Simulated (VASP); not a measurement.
# SrTiO3 (P4mm) in VASP: a series of runs, part 2 of 2

VASP 6.6.1. Earlier steps stand in the parts before.

## Step 3: Single point, PBE (atoms displaced along several vibrational modes)

Contents of INCAR:

```
ALGO     = Normal         # electronic algorithm
EDIFF    = 1E-6           # SCF threshold, eV
ENCUT    = 520            # plane-wave cutoff, eV
GGA      = PE             # functional
ISIF     = 2              # what is computed and relaxed
ISMEAR   = 0              # smearing method
LASPH    = T              # aspherical terms in the spheres
LCHARG   = F              # write CHGCAR
LREAL    = F              # projectors in reciprocal space
LWAVE    = F              # write WAVECAR
NBANDS   = 28             # bands
NELM     = 80             # most SCF steps
PREC     = Accurate       # precision mode
SIGMA    = 0.05           # smearing width, eV
```

Contents of KPOINTS:

```
k-points
0
Gamma
  8 8 8
```

Contents of POSCAR:

```
SrTiO3
1.0
    3.9364094381      0.0000000000      0.0000000000
    0.0000000000      3.9364094381      0.0000000000
    0.0000000000      0.0000000000      3.9364094381
Sr Ti O
1 1 3
Direct
    0.0626868164      0.0000000000      0.0000000000
    0.4397445705      0.5000000000      0.5000000000
   -0.0449208723      0.5000000000      0.5000000000
    0.4409437098      0.0000000000      0.5000000000
    0.4409437098      0.5000000000      0.0000000000
```

Potentials or basis: VASP PAW PBE potentials, release 64 (Sr_sv, Ti_sv, O).

Run with:

```console
cat potpaw_PBE.64/Sr_sv/POTCAR potpaw_PBE.64/Ti_sv/POTCAR potpaw_PBE.64/O/POTCAR > POTCAR
mpirun -np 1 vasp_std > vasp.out
```

OUTCAR:

```text
EDIFF = 1E-6
   ENCUT = 520
   GGA = PE
   ISIF = 2
   ISMEAR = 0
   LASPH = T
   LREAL = F
   NELM = 80
   PREC = Accurate

 ion  position               nearest neighbor table
   1  0.063  0.000  0.000-   4 2.47   5 2.47   4 2.47   5 2.47   3 2.82   3 2.82   3 2.82   3 2.82
                             4 3.14   5 3.14   4 3.14   5 3.14   2 3.15   2 3.15   2 3.15   2 3.15
   2  0.440  0.500  0.500-   3 1.91   4 1.97   5 1.97   5 1.97   4 1.97   3 2.03   1 3.15   1 3.15
                             1 3.15   1 3.15   1 3.71   1 3.71   1 3.71   1 3.71
   3  0.955  0.500  0.500-   2 1.91   2 2.03   1 2.82   1 2.82   1 2.82   1 2.82
   4  0.441  0.000  0.500-   2 1.97   2 1.97   1 2.47   1 2.47   1 3.14   1 3.14
   5  0.441  0.500  0.000-   2 1.97   2 1.97   1 2.47   1 2.47   1 3.14   1 3.14

  LATTYP: Found a simple cubic cell.
 ALAT       =     3.9364094381

  Lattice vectors:

 A1 = (   3.9364094381,   0.0000000000,   0.0000000000)
 A2 = (   0.0000000000,   3.9364094381,   0.0000000000)
 A3 = (   0.0000000000,   0.0000000000,   3.9364094381)

Analysis of symmetry for initial positions (statically):
=====================================================================
[... 182 lines left out ...]
 cond. band min:       5.5234611511   @ k =   0.0000   0.0000   0.0000
 fundamental gap:      1.6451615811
 Fermi energy:         4.1976548466

 k-point     1 :       0.0000    0.0000    0.0000
  band No.  band energies     occupation
      1     -52.6897      2.00000
      2     -28.9425      2.00000
      3     -28.9425      2.00000
      4     -28.9208      2.00000
      5     -28.6386      2.00000
      6     -13.6334      2.00000
[... 733 lines left out ...]
     27      11.9817      0.00000
     28      12.0658      0.00000

 [... further k-points ...]

------------------------ aborting loop because EDIFF is reached ----------------------------------------

  FORCE on cell =-STRESS in cart. coord.  units (eV):
  Direction    XX          YY          ZZ          XY          YZ          ZX
  --------------------------------------------------------------------------------------
  -------------------------------------------------------------------------------------
  Total        2.0397956      2.5854259      2.5854259      0.0000000      0.0000000      0.0000000
  in kB       53.5792264     67.9112753     67.9112753      0.0000000      0.0000000      0.0000000
  external PRESSURE =      63.1339257 kB  Pullay stress =       0.0000000 kB

 VOLUME and BASIS-vectors are now :
 -----------------------------------------------------------------------------
  energy-cutoff  :      520.00
  volume of cell :       61.00
      direct lattice vectors                 reciprocal lattice vectors
     3.936409438  0.000000000  0.000000000     0.254038615  0.000000000  0.000000000
     0.000000000  3.936409438  0.000000000     0.000000000  0.254038615  0.000000000
     0.000000000  0.000000000  3.936409438     0.000000000  0.000000000  0.254038615

 POSITION                                       TOTAL-FORCE (eV/Angst)
 -----------------------------------------------------------------------------------
      0.24676      0.00000      0.00000        -2.086365     -0.000000      0.000000
      1.73101      1.96820      1.96820         1.160115     -0.000000      0.000000
      3.75958      1.96820      1.96820         0.012525      0.000000     -0.000000
      1.73573      0.00000      1.96820         0.456863     -0.000000     -0.000000
      1.73573      1.96820      0.00000         0.456863     -0.000000      0.000000
 -----------------------------------------------------------------------------------
    total drift:                                0.000164      0.000000      0.000004

  FREE ENERGIE OF THE ION-ELECTRON SYSTEM (eV)
  ---------------------------------------------------
  free  energy   TOTEN  =       -39.6595989455 eV

  energy  without entropy=      -39.6595989455  energy(sigma->0) =      -39.65959895
```

stdout:

```text
POSCAR found type information on POSCAR SrTiO
 POSCAR found :  3 types and       5 ions
 scaLAPACK will be used
 LDA part: xc-table for (Slater+PW92), standard interpolation
 POSCAR, INCAR and KPOINTS ok, starting setup
 FFT: planning ... GRIDC
 FFT: planning ... GRID_SOFT
 FFT: planning ... GRID
 WAVECAR not read
 entering main loop
```

Wall time 2.2 min (1 thread of Intel Xeon Platinum 8488C (Sapphire Rapids), shared host); peak memory 0.26 GiB.

What came out:

| Quantity | Value |
| --- | --- |
| Free energy | -39.6596 eV |
| Pressure | 6.3 GPa |
| Largest force | 2.086 eV/Å |
| Band gap on the k mesh | 1.65 eV (least direct gap 2.08 eV) |

Forces on the atoms (eV/Å):
```
Sr  -2.086  0.000  0.000
Ti   1.160  0.000  0.000
O    0.013  0.000  0.000
O    0.457  0.000  0.000
O    0.457  0.000  0.000
```

Levels at points of the mesh, in eV from the valence-band top:
```tsv
k point	band 16	band 17	band 18	band 19	band 20	band 21	band 22	band 23	band 24	band 25
(0.00, 0.00, 0.00)	-1.34	-1.34	-0.43	-0.43	-0.43	1.65	1.90	1.90	4.09	4.18
(0.50, 0.00, 0.00)	-2.23	-2.23	-2.01	-0.88	-0.88	1.78	3.68	3.68	4.10	6.25
(0.00, 0.50, 0.00)	-2.46	-2.40	-1.41	-0.72	-0.69	1.99	3.53	3.61	4.16	6.26
(0.50, 0.50, 0.00)	-2.70	-1.84	-1.65	-1.49	0.00	3.55	3.70	4.16	5.06	7.63
(0.00, 0.50, 0.50)	-2.57	-1.67	-1.53	-1.53	-0.47	3.66	3.66	4.04	5.12	7.43
(0.50, 0.50, 0.50)	-3.59	-3.56	-0.40	-0.03	-0.03	4.25	4.29	4.29	7.14	7.31
```

Caveat: the cell differs from its parent crystal (atoms displaced along several vibrational modes); the cell stands under pressure; forces of over 1 eV/Å act on the atoms, so gaps and moduli don't describe the material at rest. A k mesh can miss the band edges.

## Step 4: Single point, PBE (atoms displaced along several vibrational modes)

Contents of INCAR:

```
PREC     = Accurate       # precision mode
ENCUT    = 520            # plane-wave cutoff, eV
EDIFF    = 1E-6           # SCF threshold, eV
ISMEAR   = 0              # smearing method
SIGMA    = 0.05           # smearing width, eV
LREAL    = F              # projectors in reciprocal space
LASPH    = T              # aspherical terms in the spheres
NELM     = 80             # most SCF steps
ALGO     = Normal         # electronic algorithm
ISIF     = 2              # what is computed and relaxed
LWAVE    = F              # write WAVECAR
LCHARG   = F              # write CHGCAR
GGA      = PE             # functional
NBANDS   = 28             # bands
```

Contents of KPOINTS:

```
Automatic mesh
0
Gamma
  8 8 8
```

Contents of POSCAR:

```
SrTiO3
1.0
    3.9364094381      0.0000000000      0.0000000000
    0.0000000000      3.9364094381      0.0000000000
    0.0000000000      0.0000000000      3.9364094381
Sr Ti O
1 1 3
Direct
    0.0486456972      0.0000000000      0.0000000000
    0.4446964261      0.5000000000      0.5000000000
   -0.0252061068      0.5000000000      0.5000000000
    0.4621274045      0.0000000000      0.5000000000
    0.4621274045      0.5000000000      0.0000000000
```

Run with:

```console
cat potpaw_PBE.64/Sr_sv/POTCAR potpaw_PBE.64/Ti_sv/POTCAR potpaw_PBE.64/O/POTCAR > POTCAR
mpirun -np 1 vasp_std > vasp.out
```

Run time: 2.2 min. Hardware: 1 thread of Intel Xeon Platinum 8488C (Sapphire Rapids), shared host; peak memory 0.26 GiB.

It converged, with:

- Free energy: -39.8316 eV
- Pressure: 4.7 GPa
- Largest force: 1.454 eV/Å
- Band gap on the k mesh: 1.82 eV (least direct gap 2.24 eV)

Forces in eV/Å, atoms in the order of the input:
```
Sr  -1.454  0.000  0.000
Ti   1.134  0.000  0.000
O   -0.172  0.000  0.000
O    0.246  0.000  0.000
O    0.246  0.000  0.000
```

Stress tensor (GPa, compression positive):
```
5.21 0.00 0.00
0.00 4.40 0.00
0.00 0.00 4.40
```

Levels at points of the mesh, in eV from the valence-band top:
| k point | band 17 | band 18 | band 19 | band 20 | band 21 | band 22 | band 23 | band 24 |
| --- | --- | --- | --- | --- | --- | --- | --- | --- |
| (0.00, 0.00, 0.00) | -1.17 | -0.45 | -0.42 | -0.42 | 1.82 | 2.11 | 2.11 | 4.24 |
| (0.50, 0.00, 0.00) | -2.25 | -1.88 | -0.74 | -0.74 | 1.96 | 3.83 | 3.83 | 4.25 |
| (0.00, 0.50, 0.00) | -2.30 | -1.44 | -0.83 | -0.71 | 2.26 | 3.71 | 3.78 | 4.36 |
| (0.50, 0.50, 0.00) | -1.74 | -1.51 | -1.42 | -0.02 | 3.71 | 3.86 | 4.29 | 5.21 |
| (0.00, 0.50, 0.50) | -1.66 | -1.61 | -1.61 | -0.19 | 3.83 | 3.83 | 4.15 | 5.26 |
| (0.50, 0.50, 0.50) | -3.52 | -0.11 | 0.00 | 0.00 | 4.37 | 4.42 | 4.42 | 6.93 |

Caveat: the cell differs from its parent crystal (atoms displaced along several vibrational modes); the cell stands under pressure; forces of over 1 eV/Å act on the atoms, so gaps and moduli don't describe the material at rest. A k mesh can miss the band edges.

## Step 5: Single point, PBE (atoms displaced along several vibrational modes)

INCAR: that of step 4 with these lines changed.

```diff
@@ -2,3 +2,3 @@
 ENCUT    = 520            # plane-wave cutoff, eV
-EDIFF    = 1E-6           # SCF threshold, eV
+EDIFF    = 1E-7           # SCF threshold, eV
 ISMEAR   = 0              # smearing method
@@ -7,3 +7,3 @@
 LASPH    = T              # aspherical terms in the spheres
-NELM     = 80             # most SCF steps
+NELM     = 60             # most SCF steps
 ALGO     = Normal         # electronic algorithm
```

Contents of KPOINTS:

```
regular mesh
0
Gamma
  8 8 8
```

Contents of POSCAR:

```
SrTiO3
1.0
    3.9364094381      0.0000000000      0.0000000000
    0.0000000000      3.9364094381      0.0000000000
    0.0000000000      0.0000000000      3.9364094381
Sr Ti O
1 1 3
Direct
   -0.0459115954      0.0000000000      0.0000000000
    0.5682112654      0.5000000000      0.5000000000
    0.0056959412      0.5000000000      0.5000000000
    0.5208318016      0.0000000000      0.5000000000
    0.5208318016      0.5000000000      0.0000000000
```

Run with:

```console
cat potpaw_PBE.64/Sr_sv/POTCAR potpaw_PBE.64/Ti_sv/POTCAR potpaw_PBE.64/O/POTCAR > POTCAR
mpirun -np 1 vasp_std > vasp.out
```

It took 2.4 min on 1 thread of Intel Xeon Platinum 8488C (Sapphire Rapids), shared host; peak memory 0.26 GiB.

It converged, with:

```yaml
Free_energy: -39.7059 eV
Pressure: 7.4 GPa
Largest_force: 3.141 eV/Å
Band_gap_on_the_k_mesh: 1.91 eV (least direct gap 2.48 eV)
```

Forces in eV/Å, atoms in the order of the input:
```
Sr   1.357  0.000  0.000
Ti  -3.141  0.000  0.000
O    1.893  0.000  0.000
O   -0.054  0.000  0.000
O   -0.054  0.000  0.000
```

Stress tensor (GPa, compression positive):
```
13.18  0.00  0.00
 0.00  4.53  0.00
 0.00  0.00  4.53
```

Levels at points of the mesh, in eV from the valence-band top:
```tsv
k point	band 18	band 19	band 20	band 21	band 22	band 23
(0.00, 0.00, 0.00)	-0.91	-0.57	-0.57	1.91	2.73	2.73
(0.50, 0.00, 0.00)	-1.93	-0.70	-0.70	2.07	4.18	4.18
(0.00, 0.50, 0.00)	-1.44	-1.38	-1.05	2.92	3.79	3.99
(0.50, 0.50, 0.00)	-1.46	-1.43	-0.27	3.80	4.22	4.46
(0.00, 0.50, 0.50)	-1.97	-1.78	-0.09	4.05	4.05	4.16
(0.50, 0.50, 0.50)	-0.20	-0.20	0.00	4.38	4.55	4.55
```

Caveat: the cell differs from its parent crystal (atoms displaced along several vibrational modes); the stress differs along the axes, from 5 to 13 GPa; forces of over 1 eV/Å act on the atoms, so gaps and moduli don't describe the material at rest.

## Step 6: Summary

| cell | gap on the mesh (eV) | pressure (GPa) | largest force (eV/Å) |
| --- | --- | --- | --- |
| as given, atomic positions A | 1.86 | 2.2 | 0.66 |
| as given, atomic positions B | 1.65 | 6.3 | 2.09 |
| as given, atomic positions C | 1.82 | 4.7 | 1.45 |
| as given, atomic positions D | 1.91 | 7.4 | 3.14 |

Alike in all rows: task single point; level PBE; potentials or basis VASP PAW PBE potentials, release 64 (Sr_sv, Ti_sv, O); no spin polarisation; k mesh 8 × 8 × 8; cutoff (eV) 520; smearing gaussian 0.05 eV.

Caveats: forces of over 1 eV/Å act on the atoms, so gaps and moduli don't describe the material at rest (at least some runs); the cell stands under pressure (at least some runs); the stress differs along the axes, from 5 to 13 GPa (at least some runs).

Absolute energies hang on the potentials; compare differences alone.
